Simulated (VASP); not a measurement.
Crystal: BeH2.

```
CELL_PARAMETERS angstrom
-4.13784 -0.00325 -0.04924
-0.04717 -0.01891 -4.49415
-0.00406 -5.30014 -0.02174
ATOMIC_POSITIONS crystal
Be 0.80178 0.24352 0.88991
Be 0.52228 0.98128 0.18418
Be 0.12572 0.73558 0.90633
Be 0.97381 0.98721 0.47073
H 0.54957 0.27887 0.99913
H 0.04908 0.99214 0.95596
H 0.98741 0.50083 0.04342
H 0.83152 0.24229 0.60570
H 0.45231 0.79384 0.99638
H 0.73349 0.90463 0.35587
H 0.27663 0.14159 0.32210
H 0.19640 0.69822 0.60372
```

| Item | Value |
| --- | --- |
| Program | VASP 6.6.1 |
| Task | relaxation of cell and atoms |
| Functional | PBE |
| Potentials or basis | VASP PAW PBE potentials, release 64 (Be, H) |
| Cutoff | 600 eV |
| k mesh | 4 × 4 × 4 |
| Occupations | gaussian, width 0.1 eV |
| Spin | no spin polarisation |

At the start: pressure 3.0 GPa; volume 8.21 Å³/atom.

How do energy, volume and symmetry change on relaxing?

Over 25 steps the energy falls by 171.1 meV/atom and the volume is 8.55 Å³/atom (+4.2 %); space group P1 (No. 1, to 0.1 Å) before, P2 (No. 3, to 0.1 Å).

Step by step:
| step | energy change (eV) | largest force (eV/Å) | pressure (GPa) | volume (Å³) |
| --- | --- | --- | --- | --- |
| 1 | 0.0000 | 4.8571 | 3.01 | 98.55 |
| 2 | -1.3280 | 2.0861 | -1.47 | 100.75 |
| 3 | -1.4256 | 1.2683 | -1.41 | 100.19 |
| 4 | -1.7434 | 0.6563 | -0.96 | 99.40 |
| 5 | -1.7741 | 0.7048 | -0.53 | 99.07 |
| 6 | -1.8729 | 0.5428 | 0.02 | 98.49 |
| 7 | -1.9111 | 0.7139 | 0.81 | 97.82 |
| 8 | -1.9732 | 0.3636 | 0.87 | 98.10 |
| 9 | -1.9760 | 0.3969 | 0.91 | 98.18 |
| 10 | -2.0108 | 0.1857 | 0.44 | 99.19 |
| 11 | -2.0172 | 0.2781 | 0.16 | 99.85 |
| 12 | -2.0338 | 0.1288 | -0.07 | 100.57 |
| 13 | -2.0352 | 0.1777 | -0.15 | 100.85 |
| 14 | -2.0414 | 0.1203 | 0.05 | 100.93 |
| 15 | -2.0422 | 0.1232 | 0.15 | 100.97 |
| 16 | -2.0470 | 0.0596 | 0.27 | 101.21 |
| 17 | -2.0476 | 0.1102 | 0.33 | 101.33 |
| 18 | -2.0502 | 0.0518 | 0.12 | 101.92 |
| 19 | -2.0505 | 0.0629 | 0.03 | 102.18 |
| 20 | -2.0517 | 0.0389 | -0.10 | 102.56 |
| 21 | -2.0517 | 0.0391 | -0.10 | 102.58 |
| 22 | -2.0525 | 0.0303 | -0.04 | 102.62 |
| 23 | -2.0525 | 0.0387 | -0.01 | 102.64 |
| 24 | -2.0527 | 0.0266 | 0.05 | 102.64 |
| 25 | -2.0528 | 0.0175 | 0.03 | 102.64 |

Final structure:
```
Be H
1.0
    -4.23927   -0.00475    0.00689
     0.01196    0.02358   -4.58761
    -0.00881   -5.27775    0.02544
Be H
4 8
Direct
  0.85620 0.24412 0.88130
  0.50019 0.99892 0.17994
  0.14358 0.75780 0.87857
  0.99850 0.99831 0.48634
  0.56215 0.24790 0.01816
  0.00639 0.00491 0.98950
  0.99876 0.50326 0.98158
  0.83746 0.24111 0.61202
  0.44154 0.75339 0.00851
  0.74204 0.86825 0.34245
  0.25736 0.12733 0.34620
  0.15583 0.75470 0.60888
```

Timing: the PBE cell relaxation behind this (12 atoms in its input) took 7.1 min of wall time on one MPI rank of Intel Xeon Platinum 8559C (Emerald Rapids). The command was `mpirun -np 1 vasp_std > vasp.out`. The host was shared, so the time is rough.
